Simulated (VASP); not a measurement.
# TiO2 (P4_2/mnm) in VASP: notebook, part 2 of 2

VASP 6.6.1. The steps go on from the part before.

### Step 3. Single point, LDA (11.67 Å³/atom)

INCAR reads:

```
SYSTEM = TiO2
ALGO     = Normal         ! electronic algorithm
EDIFF    = 1E-6           ! SCF threshold, eV
ENCUT    = 520            ! plane-wave cutoff, eV
ISIF     = 2              ! what is computed and relaxed
ISMEAR   = 0              ! smearing method
LASPH    = .True.         ! aspherical terms in the spheres
LCHARG   = .True.         ! write CHGCAR
LELF     = .True.         ! ELF
LREAL    = .False.        ! projectors in reciprocal space
LVHAR    = .True.       
LWAVE    = .False.        ! write WAVECAR
NBANDS   = 33             ! bands
NELM     = 80             ! most SCF steps
PREC     = Accurate       ! precision mode
SIGMA    = 0.05           ! smearing width, eV
```

KPOINTS reads:

```
k-points
0
Gamma
  8 8 10
  0 0 0
```

POSCAR reads:

```
TiO2
1.0
    4.8442607204      0.0000000000      0.0000000000
    0.0000000000      4.8442607204      0.0000000000
    0.0000000000      0.0000000000      2.9845490299
Ti O
2 4
Direct
    0.0000000000      0.0000000000      0.0000000000
    0.5000000000      0.5000000000      0.5000000000
    0.3039457556      0.3039457556      0.0000000000
    0.1960542444      0.8039457556      0.5000000000
    0.6960542444      0.6960542444      0.0000000000
    0.8039457556      0.1960542444      0.5000000000
```

Potentials or basis: VASP PAW LDA potentials, release 64 (Ti_sv, O).

Started as:

```sh
cat potpaw_LDA.64/Ti_sv/POTCAR potpaw_LDA.64/O/POTCAR > POTCAR
mpirun -np 1 vasp_std > vasp.out
```

OUTCAR:

```text
SYSTEM = TiO2
   EDIFF = 1E-6
   ENCUT = 520
   ISIF = 2
   ISMEAR = 0
   LASPH = .True.
   LREAL = .False.
   NELM = 80
   PREC = Accurate

 ion  position               nearest neighbor table
   1  0.000  0.000  0.000-   4 2.01   6 2.01   4 2.01   6 2.01   5 2.08   3 2.08
   2  0.500  0.500  0.500-   3 2.01   5 2.01   3 2.01   5 2.01   4 2.08   6 2.08
   3  0.304  0.304  0.000-   2 2.01   2 2.01   1 2.08
   4  0.196  0.804  0.500-   1 2.01   1 2.01   2 2.08
   5  0.696  0.696  0.000-   2 2.01   2 2.01   1 2.08
   6  0.804  0.196  0.500-   1 2.01   1 2.01   2 2.08

  LATTYP: Found a simple tetragonal cell.
 ALAT       =     4.8442607204
 C/A-ratio  =     0.6161000000

  Lattice vectors:

 A1 = (   4.8442607204,   0.0000000000,   0.0000000000)
 A2 = (   0.0000000000,   4.8442607204,   0.0000000000)
 A3 = (   0.0000000000,   0.0000000000,   2.9845490299)

Analysis of symmetry for initial positions (statically):
=====================================================================
 Subroutine PRICEL returns:
 Original cell was already a primitive cell.

 Routine SETGRP: Setting up the symmetry group for a
 simple tetragonal supercell.

 Subroutine GETGRP returns: Found 16 space group operations
[... 180 lines left out ...]
 Fermi energy:         3.5701874682

 k-point     1 :       0.0000    0.0000    0.0000
  band No.  band energies     occupation
      1     -53.1399      2.00000
      2     -53.1309      2.00000
      3     -29.7498      2.00000
      4     -29.7498      2.00000
      5     -29.6519      2.00000
      6     -29.6519      2.00000
[... 853 lines left out ...]
     32       8.2513      0.00000
     33       8.8455      0.00000

 [... further k-points ...]

------------------------ aborting loop because EDIFF is reached ----------------------------------------

  FORCE on cell =-STRESS in cart. coord.  units (eV):
  Direction    XX          YY          ZZ          XY          YZ          ZX
  --------------------------------------------------------------------------------------
  -------------------------------------------------------------------------------------
  Total      -11.7870429    -11.7870429    -11.0455579      0.0000000      0.0000000      0.0000000
  in kB     -269.6383802   -269.6383802   -252.6762961      0.0000000      0.0000000      0.0000000
  external PRESSURE =    -263.9843522 kB  Pullay stress =       0.0000000 kB

 VOLUME and BASIS-vectors are now :
 -----------------------------------------------------------------------------
  energy-cutoff  :      520.00
  volume of cell :       70.04
      direct lattice vectors                 reciprocal lattice vectors
     4.844260720  0.000000000  0.000000000     0.206429847  0.000000000  0.000000000
     0.000000000  4.844260720  0.000000000     0.000000000  0.206429847  0.000000000
     0.000000000  0.000000000  2.984549030     0.000000000  0.000000000  0.335058996

 POSITION                                       TOTAL-FORCE (eV/Angst)
 -----------------------------------------------------------------------------------
      0.00000      0.00000      0.00000         0.000000      0.000000      0.000000
      2.42213      2.42213      1.49227         0.000000      0.000000      0.000000
      1.47239      1.47239      0.00000         0.539506      0.539506      0.000000
      0.94974      3.89452      1.49227        -0.539506      0.539506      0.000000
      3.37187      3.37187      0.00000        -0.539506     -0.539506     -0.000000
      3.89452      0.94974      1.49227         0.539506     -0.539506     -0.000000
 -----------------------------------------------------------------------------------
    total drift:                                0.000000      0.000000      0.000000

  FREE ENERGIE OF THE ION-ELECTRON SYSTEM (eV)
  ---------------------------------------------------
  free  energy   TOTEN  =       -57.9016741631 eV

  energy  without entropy=      -57.9016741631  energy(sigma->0) =      -57.90167416
```

stdout:

```text
POSCAR found type information on POSCAR TiO
 POSCAR found :  2 types and       6 ions
 scaLAPACK will be used
 LDA part: xc-table for (Slater(with rela. corr.)+CA(PZ))
 , standard interpolation
 POSCAR, INCAR and KPOINTS ok, starting setup
 FFT: planning ... GRIDC
 FFT: planning ... GRID_SOFT
 FFT: planning ... GRID
 WAVECAR not read
 entering main loop
```

Wall time 81 s (1 thread of Intel Xeon 6975P-C (Granite Rapids), shared host); peak memory 0.26 GiB.

Results:

```
Free energy            : -57.9017 eV
Pressure               : -26.4 GPa
Largest force          : 0.763 eV/Å
Band gap on the k mesh : 1.56 eV
```

Forces in eV/Å, atoms in the order of the input:
```
Ti   0.000  0.000  0.000
Ti   0.000  0.000  0.000
O    0.540  0.540  0.000
O   -0.540  0.540  0.000
O   -0.540 -0.540  0.000
O    0.540 -0.540  0.000
```

Caveat: the cell stands under tension. LDA gaps usually lie below the measured ones, often by a third to a half.

### Step 4. Single point, LDA (10.06 Å³/atom)

This run uses another cell than the first one, of 10.06 Å³/atom.

INCAR reads:

```
  PREC = Accurate
  ENCUT = 1340
  EDIFF = 1E-6
  ISMEAR = 0
  SIGMA = 0.05
  LREAL = False
  LASPH = True
  NELM = 120
  ALGO = Normal
  ISIF = 2
  LWAVE = False
  LCHARG = True
  LELF = True
  LVHAR = True
  NBANDS = 33
  GGA_COMPAT = False
```

KPOINTS reads:

```
Automatic mesh
0
Gamma
  8 8 10
```

POSCAR, as its differences from that of step 3:

```diff
@@ -2,5 +2,5 @@
 1.0
-    4.8442607204      0.0000000000      0.0000000000
-    0.0000000000      4.8442607204      0.0000000000
-    0.0000000000      0.0000000000      2.9845490299
+    4.3699373200      0.0000000000      0.0000000000
+    0.0000000000      4.3699373200      0.0000000000
+    0.0000000000      0.0000000000      3.1616496510
 Ti O
```

Potentials or basis: VASP PAW LDA potentials, release 64 (Ti_sv, O_h).

Started as:

```sh
cat potpaw_LDA.64/Ti_sv/POTCAR potpaw_LDA.64/O_h/POTCAR > POTCAR
mpirun -np 1 vasp_std > vasp.out
```

Wall time 9.4 min (1 thread of Intel Xeon 6975P-C (Granite Rapids), shared host); peak memory 0.67 GiB.

It converged, with:

| Quantity | Value |
| --- | --- |
| Free energy | -58.3538 eV |
| Pressure | -2.2 GPa |
| Largest force | 0.218 eV/Å |
| Band gap on the k mesh | 1.87 eV |

Forces on the atoms (eV/Å):
```
Ti   0.000  0.000  0.000
Ti   0.000  0.000  0.000
O    0.154  0.154  0.000
O   -0.154  0.154  0.000
O   -0.154 -0.154  0.000
O    0.154 -0.154  0.000
```

Stress tensor (GPa, compression positive):
```
  7.64   0.00   0.00
  0.00   7.64   0.00
  0.00   0.00 -21.86
```

Levels at points of the mesh, in eV from the valence-band top:
| k point | band 20 | band 21 | band 22 | band 23 | band 24 | band 25 | band 26 | band 27 | band 28 | band 29 |
| --- | --- | --- | --- | --- | --- | --- | --- | --- | --- | --- |
| (0.00, 0.00, 0.00) | -2.22 | -0.85 | -0.19 | -0.19 | 0.00 | 1.87 | 2.30 | 2.30 | 2.33 | 2.37 |
| (0.50, 0.00, 0.00) | -2.96 | -2.21 | -2.21 | -0.68 | -0.68 | 2.62 | 2.62 | 3.08 | 3.08 | 3.49 |
| (0.50, 0.50, 0.00) | -1.98 | -1.69 | -1.69 | -0.72 | -0.72 | 2.04 | 2.04 | 2.35 | 2.35 | 3.75 |
| (0.00, 0.00, 0.50) | -2.88 | -2.05 | -2.05 | -1.20 | -1.20 | 2.46 | 2.46 | 3.34 | 3.34 | 3.88 |
| (0.50, 0.00, 0.50) | -2.44 | -1.98 | -1.98 | -0.96 | -0.96 | 1.98 | 1.98 | 2.59 | 2.59 | 4.11 |
| (0.50, 0.50, 0.50) | -1.99 | -1.36 | -1.36 | -0.46 | -0.46 | 2.55 | 2.55 | 2.79 | 2.79 | 3.35 |

Caveat: the stress differs along the axes, from -22 to 8 GPa.

### Step 5. The runs side by side

```csv
potentials or basis,cell,cutoff (eV),gap on the mesh (eV),pressure (GPa),largest force (eV/Å)
"VASP PAW LDA potentials, release 64 (Ti_sv, O)","a = 4.592, b = 4.592, c = 3.322 Å, 6 atoms",520,1.49,-29.2,0.05
"VASP PAW LDA potentials, release 64 (Ti_sv, O)","a = 4.844, b = 4.844, c = 2.985 Å, 6 atoms",520,1.56,-26.4,0.76
"VASP PAW LDA potentials, release 64 (Ti_sv, O_h)","a = 4.370, b = 4.370, c = 3.162 Å, 6 atoms",1340,1.87,-2.2,0.22
```

Alike in all rows: task single point; level LDA; no spin polarisation; k mesh 8 × 8 × 10; smearing gaussian 0.05 eV.

Caveats: the stress differs along the axes, from -46 to -21 GPa (at least some runs); the cell stands under tension (at least some runs); the stress differs along the axes, from -22 to 8 GPa (at least some runs).

Absolute energies hang on the potentials; compare differences alone.
